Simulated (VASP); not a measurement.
# Ti4Al12H (a cell with a defect) in VASP: single point with PBE

Aim: the single point of Ti4Al12H (a cell with a defect) with PBE.

All numbers are computed with VASP 6.6.1; they aren't measurements. Logs are shortened: lines on timing, memory, paths and dates and some standing lists are left out, and cuts for length are marked.

## Step 1: The cell of the first run

The cell holds a defect, 17 atoms: a = 6.893 Å, b = 6.893 Å, c = 6.893 Å, α = 109.47°, β = 109.47°, γ = 109.47°.

## Step 2: Single point, PBE

Contents of INCAR:

```
SYSTEM = Ti4Al12H
  PREC = Accurate
  ENCUT = 520
  EDIFF = 1E-7
  ISMEAR = 0
  SIGMA = 0.1
  LREAL = Auto
  LASPH = .True.
  NELM = 100
  ALGO = Fast
  ISIF = 2
  LWAVE = .False.
  LCHARG = .True.
  GGA = PE
  LELF = .True.
  LVHAR = .True.
  NBANDS = 56
```

Contents of KPOINTS:

```
Automatic mesh
0
Gamma
  4 4 4
  0.5 0.5 0.5
```

Contents of POSCAR:

```
Ti4Al12H
1.0
   -3.9797267063      3.9797267063      3.9797267063
    3.9797267063     -3.9797267063      3.9797267063
    3.9797267063      3.9797267063     -3.9797267063
Ti Al H
4 12 1
Direct
    0.4881024863      0.4902214760     -0.0000090458
    0.0097904964      0.0119103656     -0.0000089202
    0.0001348083      0.4998927431      0.4999958909
    0.5001245429     -0.0001177217      0.4999955140
    0.2499842510      0.2500417927      0.4999830759
    0.7499924543      0.7500498703      0.5000010420
    0.7488809458      0.2508248866     -0.0000037691
    0.2492054287      0.7511685401     -0.0000037691
    0.2515798380      0.5134299792      0.2649779942
    0.7487502836     -0.0037742541      0.2449311402
    0.7489363517      0.5041800978      0.7530698013
    0.2505081564     -0.0086047366      0.7418691578
    0.5086360570      0.2495281896      0.2581299109
   -0.0041378469      0.7511006963      0.2469162012
   -0.0134203939      0.2484550003      0.7350028572
    0.5038148717      0.7512857592      0.7550557417
    0.2301165551      0.2698356142     -0.0000648286
```

Potentials or basis: VASP PAW PBE potentials, release 64 (Ti_sv, Al, H).

On the command line:

```console
cat potpaw_PBE.64/Ti_sv/POTCAR potpaw_PBE.64/Al/POTCAR potpaw_PBE.64/H/POTCAR > POTCAR
mpirun -np 1 vasp_std > vasp.out
```

OUTCAR:

```text
SYSTEM = Ti4Al12H
   PREC = Accurate
   ENCUT = 520
   EDIFF = 1E-7
   ISMEAR = 0
   LREAL = Auto
   LASPH = .True.
   NELM = 100
   ISIF = 2
   GGA = PE

 ion  position               nearest neighbor table
   1  0.488  0.490  1.000-  12 2.81  13 2.81   8 2.81   5 2.82   6 2.82   7 2.82   9 2.83  15 2.83
                            16 2.85  10 2.85  11 2.86  14 2.86
   2  0.010  0.012  1.000-  12 2.81  13 2.81   7 2.81   6 2.82   5 2.82   8 2.82   9 2.83  15 2.83
                            16 2.85  10 2.85  11 2.86  14 2.86
   3  0.000  0.500  0.500-  15 2.74   9 2.74  13 2.77  12 2.77   5 2.81   7 2.81   8 2.81   6 2.82
                            10 2.83  16 2.83  11 2.84  14 2.84
   4  0.500  1.000  0.500-   9 2.74  15 2.74  12 2.77  13 2.77   6 2.81   8 2.81   7 2.81   5 2.82
                            16 2.83  10 2.83  14 2.84  11 2.84
   5  0.250  0.250  0.500-   9 2.81  15 2.81  14 2.81  11 2.81   3 2.81   2 2.82   1 2.82   4 2.82
                            13 2.82  12 2.82  10 2.82  16 2.82
   6  0.750  0.750  0.500-  15 2.81   9 2.81  11 2.81  14 2.81   4 2.81   2 2.82   1 2.82   3 2.82
                            12 2.82  13 2.82  16 2.82  10 2.82
   7  0.749  0.251  1.000-  12 2.81  13 2.81  10 2.81  16 2.81   3 2.81   4 2.81   2 2.81  14 2.82
                            11 2.82   1 2.82  15 2.83   9 2.83
   8  0.249  0.751  1.000-  12 2.81  13 2.81  10 2.81  16 2.81   4 2.81   3 2.81   1 2.81  14 2.82
                            11 2.82   2 2.82  15 2.83   9 2.83
   9  0.252  0.513  0.265-  17 1.95   4 2.74   3 2.74  16 2.76  14 2.78   5 2.81   6 2.81   1 2.83
                             2 2.83   7 2.83   8 2.83  13 2.93  15 2.98
  10  0.749  0.996  0.245-  16 2.76  15 2.76  14 2.77  13 2.78   7 2.81   8 2.81   5 2.82   6 2.82
                             3 2.83   4 2.83   2 2.85   1 2.85
  11  0.749  0.504  0.753-  16 2.77  15 2.78  14 2.78  13 2.79   6 2.81   5 2.81   8 2.82   7 2.82
                             3 2.84   4 2.84   2 2.86   1 2.86
  12  0.251  0.991  0.742-   4 2.77   3 2.77  16 2.78  14 2.79   8 2.81   7 2.81   1 2.81   2 2.81
                             6 2.82   5 2.82  13 2.91  15 2.93
  13  0.509  0.250  0.258-   3 2.77   4 2.77  10 2.78  11 2.79   8 2.81   7 2.81   1 2.81   2 2.81
                             5 2.82   6 2.82  12 2.91   9 2.93
  14  0.996  0.751  0.247-  10 2.77   9 2.78  11 2.78  12 2.79   5 2.81   6 2.81   8 2.82   7 2.82
                             4 2.84   3 2.84   2 2.86   1 2.86
  15  0.987  0.248  0.735-  17 1.95   3 2.74   4 2.74  10 2.76  11 2.78   6 2.81   5 2.81   1 2.83
                             2 2.83   7 2.83   8 2.83  12 2.93   9 2.98
  16  0.504  0.751  0.755-  10 2.76   9 2.76  11 2.77  12 2.78   7 2.81   8 2.81   6 2.82   5 2.82
                             4 2.83   3 2.83   2 2.85   1 2.85
  17  0.230  0.270  1.000-  15 1.95   9 1.95

  LATTYP: Found a body centered cubic cell.
 ALAT       =     7.9594534126

  Lattice vectors:

 A1 = (  -3.9797267063,   3.9797267063,   3.9797267063)
 A2 = (   3.9797267063,  -3.9797267063,   3.9797267063)
 A3 = (   3.9797267063,   3.9797267063,  -3.9797267063)

Analysis of symmetry for initial positions (statically):
=====================================================================
 Subroutine PRICEL returns:
 Original cell was already a primitive cell.

 Routine SETGRP: Setting up the symmetry group for a
 body centered cubic supercell.

 Subroutine GETGRP returns: Found  1 space group operations
 (whereof  1 operations were pure point group operations)
 out of a pool of 48 trial point group operations.

The static configuration has the point symmetry C_1 .

Analysis of symmetry for dynamics (positions and initial velocities):
=====================================================================
 Subroutine PRICEL returns:
 Original cell was already a primitive cell.

 Routine SETGRP: Setting up the symmetry group for a
 body centered cubic supercell.

 Subroutine GETGRP returns: Found  1 space group operations
 (whereof  1 operations were pure point group operations)
 out of a pool of 48 trial point group operations.

The dynamic configuration has the point symmetry C_1 .

 Subroutine INISYM returns: Found  1 space group operations
 (whereof  1 operations are pure point group operations),
 and found     1 'primitive' translations

----------------------------------------------------------------------------------------

                                     Primitive cell

  volume of cell :     252.1272

  direct lattice vectors                    reciprocal lattice vectors
    -3.979726706  3.979726706  3.979726706     0.000000000  0.125636768  0.125636768
     3.979726706 -3.979726706  3.979726706     0.125636768  0.000000000  0.125636768
     3.979726706  3.979726706 -3.979726706     0.125636768  0.125636768  0.000000000

  length of vectors
     6.893088856  6.893088856  6.893088856     0.177677221  0.177677221  0.177677221

  position of ions in fractional coordinates (direct lattice)
     0.488102486  0.490221476  0.999990954
     0.009790496  0.011910366  0.999991080
     0.000134808  0.499892743  0.499995891
     0.500124543  0.999882278  0.499995514
     0.249984251  0.250041793  0.499983076
     0.749992454  0.750049870  0.500001042
[... 9 lines left out ...]
     0.503814872  0.751285759  0.755055742
     0.230116555  0.269835614  0.999935171

  ion indices of the primitive-cell ions
   primitive index   ion index
                 1           1
                 2           2
                 3           3
                 4           4
                 5           5
                 6           6
[... 9 lines left out ...]
                16          16
                17          17

----------------------------------------------------------------------------------------

 KPOINTS: Automatic mesh

Automatic generation of k-mesh.
 Grid dimensions read from file:
 generate k-points for:    4    4    4

 Generating k-lattice:

  Cartesian coordinates                     Fractional coordinates (reciprocal lattice)
     0.000000000  0.031409192  0.031409192     0.250000000  0.000000000  0.000000000
     0.031409192  0.000000000  0.031409192     0.000000000  0.250000000  0.000000000
     0.031409192  0.031409192  0.000000000     0.000000000  0.000000000  0.250000000

  Length of vectors
     0.044419305  0.044419305  0.044419305

  Shift w.r.t. Gamma in fractional coordinates (k-lattice)
     0.500000000  0.500000000  0.500000000

 Subroutine IBZKPT returns following result:
 ===========================================

 Found     32 irreducible k-points:

 Following reciprocal coordinates:
            Coordinates               Weight
  0.125000  0.125000  0.125000      2.000000
  0.375000 -0.125000 -0.125000      2.000000
  0.125000  0.125000 -0.375000      2.000000
 -0.125000  0.375000 -0.125000      2.000000
  0.375000  0.125000  0.125000      2.000000
  0.125000  0.375000  0.125000      2.000000
[... 16 lines left out ...]
  0.375000  0.125000 -0.125000      2.000000
 -0.125000  0.125000  0.375000      2.000000
 [... further k-points ...]
   k-points           NKPTS =     32   k-points in BZ     NKDIM =     32   number of bands    NBANDS=     56
   number of dos      NEDOS =    301   number of ions     NIONS =     17
   total plane-waves  NPLWV = 157464
   dimension x,y,z NGX =    54 NGY =   54 NGZ =   54
   dimension x,y,z NGXF=   108 NGYF=  108 NGZF=  108
   ions per type =               4  12   1
   NGX,Y,Z   is equivalent  to a cutoff of  13.02, 13.02, 13.02 a.u.
   NGXF,Y,Z  is equivalent  to a cutoff of  26.05, 26.05, 26.05 a.u.
 SYSTEM =  Ti4Al12H
   PREC   = accura    normal or accurate (medium, high low for compatibility)
   ISTART =      0    job   : 0-new  1-cont  2-samecut
   ICHARG =      2    charge: 1-file 2-atom 10-const
   ISPIN  =      1    spin polarized calculation?
   LNONCOLLINEAR =      F non collinear calculations
   LSORBIT =      F    spin-orbit coupling
   LASPH  =      T    aspherical Exc in radial PAW
   ENCUT  =  520.0 eV  38.22 Ry    6.18 a.u.  12.82 12.82 12.82*2*pi/ulx,y,z
   NELM   =    100;   NELMIN=  2; NELMDL= -5     # of ELM steps
   EDIFF  = 0.1E-06   stopping-criterion for ELM
   LREAL  =      T    real-space projection
   EDIFFG = 0.1E-05   stopping-criterion for IOM
   NSW    =      0    number of steps for IOM
   IBRION =     -1    ionic relax: 0-MD 1-quasi-New 2-CG
   NFREE  =      0    steps in history (QN), initial steepest desc. (CG)
   ISIF   =      2    stress and relaxation
   ISYM   =      2    0-nonsym 1-usesym 2-fastsym
   POTIM  = 0.5000    time-step for ionic-motion
   TEBEG  =    0.0;   TEEND  =   0.0 temperature during run
   PSTRESS=    0.0 pullay stress
   NELECT =      85.0000    total number of electrons
   NUPDOWN=      -1.0000    fix difference up-down
   EMIN   =  10.00;   EMAX   =-10.00  energy-range for DOS
   EFERMI =   0.00;   METHOD = LEGACY
   ISMEAR =     0;   SIGMA  =   0.10  broadening in eV -4-tet -1-fermi 0-gaus
   EFERMI_NEDOS =   21; number of points for ismear=-14 and -15
   IALGO  =     68    algorithm
   IMIX   =      4    mixing-type and parameters
     AMIX     =   0.40;   BMIX     =  1.00
     AMIX_MAG =   1.60;   BMIX_MAG =  1.00
  volume/ion in A,a.u.               =      14.83       100.08
  Fermi-wavevector in a.u.,A,eV,Ry     =   1.139396  2.153146 17.663389  1.298222
  Thomas-Fermi vector in A             =   2.276099
   LORBIT       =      0    0 simple, 1 ext, 2 COOP (PROOUT), +10 PAW based schemes
   GGA     = PE    functional components
   LHFCALC =     F    Hartree Fock is set to
   AEXX    =    0.0000 exact exchange contribution
   IVDW    =     0    specifies the selected vdW correction
   LEPSILON=     F    determine dielectric tensor
   LRPA    =     F    only Hartree local field effects (RPA)
 non-spin polarized calculation
 RMM-DIIS sequential band-by-band and
 Gauss-broadening in eV      SIGMA  =   0.10
  energy-cutoff  :      520.00
  volume of cell :      252.13
 maximum number of plane-waves:      6798
 NGX is ok and might be reduce to    54

 number of electron      84.9999995 magnetization

 Free energy of the ion-electron system (eV)
  ---------------------------------------------------
  ext. energy  EPLUGINS =         0.00000000
  ---------------------------------------------------
  free energy    TOTEN  =       -84.55819040 eV

  energy without entropy =      -84.49853443  energy(sigma->0) =      -84.52836242

 E-fermi :   8.9915     XC(G=0): -10.8020

 val. band max:        8.9915035709   @ k =  -0.3750  -0.1250  -0.3750
 cond. band min:       9.0233017944   @ k =   0.3750   0.1250  -0.1250
 fundamental gap:      0.0317982235
 Fermi energy:         8.9915103553

 k-point     1 :       0.1250    0.1250    0.1250
  band No.  band energies     occupation
      1     -48.0016      2.00000
      2     -48.0005      2.00000
      3     -47.9677      2.00000
      4     -47.9672      2.00000
      5     -24.3742      2.00000
      6     -24.3481      2.00000
[... 46 lines left out ...]
     53      11.1127      0.00000
     54      11.2071      0.00000

 k-point     2 :       0.3750   -0.1250   -0.1250
  band No.  band energies     occupation
      1     -48.0016      2.00000
      2     -48.0005      2.00000
      3     -47.9677      2.00000
      4     -47.9672      2.00000
      5     -24.3742      2.00000
      6     -24.3481      2.00000
[... 46 lines left out ...]
     53      11.0739      0.00000
     54      11.2326      0.00000
[... 1195 lines left out ...]
     53      10.8435      0.00000
     54      10.9364      0.00000

 k-point    24 :      -0.1250    0.1250    0.3750
  band No.  band energies     occupation
      1     -48.0017      2.00000
      2     -48.0004      2.00000
      3     -47.9678      2.00000
      4     -47.9671      2.00000
      5     -24.3766      2.00000
      6     -24.3457      2.00000
[... 46 lines left out ...]
     53      10.9436      0.00000
     54      11.0235      0.00000

 [... further k-points ...]

 [bands above 54 left out]

------------------------ aborting loop because EDIFF is reached ----------------------------------------

  FORCE on cell =-STRESS in cart. coord.  units (eV):
  Direction    XX          YY          ZZ          XY          YZ          ZX
  --------------------------------------------------------------------------------------
  -------------------------------------------------------------------------------------
  Total        2.6523833      2.6527835      1.1104581      0.0163709     -0.0003562      0.0004186
  in kB       16.8549371     16.8574799      7.0565594      0.1040312     -0.0022634      0.0026602
  external PRESSURE =      13.5896588 kB  Pullay stress =       0.0000000 kB

 VOLUME and BASIS-vectors are now :
 -----------------------------------------------------------------------------
  energy-cutoff  :      520.00
  volume of cell :      252.13
      direct lattice vectors                 reciprocal lattice vectors
    -3.979726706  3.979726706  3.979726706     0.000000000  0.125636768  0.125636768
     3.979726706 -3.979726706  3.979726706     0.125636768  0.000000000  0.125636768
     3.979726706  3.979726706 -3.979726706     0.125636768  0.125636768  0.000000000

 POSITION                                       TOTAL-FORCE (eV/Angst)
 -----------------------------------------------------------------------------------
      3.98812      3.97126     -0.08623        -0.003569      0.001982      0.038234
      3.98813      3.97125     -3.89333        -0.003615      0.002114     -0.037979
      3.97875      0.00095      0.00013         0.005884     -0.005554     -0.000189
      3.97874      0.00095      3.97977         0.005969     -0.005534      0.000552
      1.99003      1.98957      0.00017        -0.002516      0.003638     -0.000245
      1.99010      1.98964      3.97989        -0.003447      0.002824     -0.000166
[... 9 lines left out ...]
      3.98978      2.02005      1.99004         0.001384     -0.003196     -0.000461
      4.13754      3.82140     -1.98980         0.020158     -0.019907      0.000426
 -----------------------------------------------------------------------------------
    total drift:                                0.010314     -0.012804     -0.001718

  FREE ENERGIE OF THE ION-ELECTRON SYSTEM (eV)
  ---------------------------------------------------
  free  energy   TOTEN  =       -84.5581903973 eV

  energy  without entropy=      -84.4985344346  energy(sigma->0) =      -84.52836242
```

It took 63 min on 1 thread of Oxide Virtual Turin-like, shared host; peak memory 0.54 GiB.

What came out:

- Free energy: -84.5582 eV
- Pressure: 1.4 GPa
- Largest force: 0.038 eV/Å
- Band gap on the k mesh: zero (an odd number of electrons rules out a gap without spin polarisation)

Forces in eV/Å, atoms in the order of the input:
```
Ti  -0.004  0.002  0.038
Ti  -0.004  0.002 -0.038
Ti   0.006 -0.006  0.000
Ti   0.006 -0.006  0.001
Al  -0.003  0.004  0.000
Al  -0.003  0.003  0.000
Al  -0.001  0.001  0.000
Al  -0.002  0.002 -0.001
Al   0.004 -0.003  0.000
Al   0.003 -0.001  0.000
Al  -0.006  0.006  0.000
Al  -0.012  0.005  0.000
Al  -0.005  0.012  0.000
Al  -0.006  0.006  0.000
Al   0.003 -0.003  0.000
Al   0.001 -0.003  0.000
H    0.020 -0.020  0.000
```

Stress tensor (GPa, compression positive):
```
1.69 0.01 0.00
0.01 1.69 0.00
0.00 0.00 0.71
```

Levels at points of the mesh, in eV from the Fermi level:
| k point | band 41 | band 42 | band 43 | band 44 | band 45 | band 46 |
| --- | --- | --- | --- | --- | --- | --- |
| (0.12, 0.12, 0.12) | -0.11 | -0.10 | -0.01 | 0.06 | 0.06 | 0.41 |

The gap in the log of VASP goes by the Fermi energy; the results here count the filled bands.